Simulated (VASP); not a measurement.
Wanted: the native input for a VASP 6.6.1 run.

```
Task                   : single point
Functional             : PBEsol
Potentials or basis    : VASP PAW PBE potentials, release 64 (Rb_sv)
Cutoff                 : 500 eV
k mesh                 : 9 × 9 × 9
Occupations            : fermi-dirac, width 0.05 eV
Spin                   : no spin polarisation
Dipole correction      : no
Further INCAR settings : ALGO = Normal; EDIFF = 1e-06; NBANDS = 10
```

The structure of Rb lies in POSCAR:

```
Rb
1.0
    4.5183061527      0.0000000000      0.0000000000
    0.0000000000      4.5183061527      0.0000000000
    0.0000000000      0.0000000000      4.5183061527
Rb
1
Direct
    0.0000000000      0.0000000000      0.0000000000
```

This isn't the form of Rb at room conditions, which is bcc.

One way to write it, as run:

INCAR

```
PREC = Accurate ; ENCUT = 500
EDIFF = 1E-6 ; ISMEAR = -1
SIGMA = 0.05 ; LREAL = False
LASPH = True ; NELM = 120
ALGO = Normal ; ISIF = 2
LWAVE = False ; LCHARG = True
GGA = PS ; LELF = True
LVHAR = True ; NBANDS = 10
GGA_COMPAT = False
```

KPOINTS

```
Automatic mesh
0
Gamma
  9 9 9
```

Potentials or basis: VASP PAW PBE potentials, release 64 (Rb_sv).

Run with:

```console
$ cat potpaw_PBE.64/Rb_sv/POTCAR > POTCAR
$ mpirun -np 1 vasp_std > vasp.out
```

Results of the run:

```yaml
Pressure: 0.0 GPa
Band_gap_on_the_k_mesh: zero (an odd number of electrons rules out a gap without spin polarisation)
```

Caveat: the PAW data sets were made with another functional, which shifts forces and pressure a little.

It took 17 s on 1 thread of Intel(R) Xeon(R) Processor (Emerald Rapids), with other jobs on the host, peak memory 0.21 GiB.
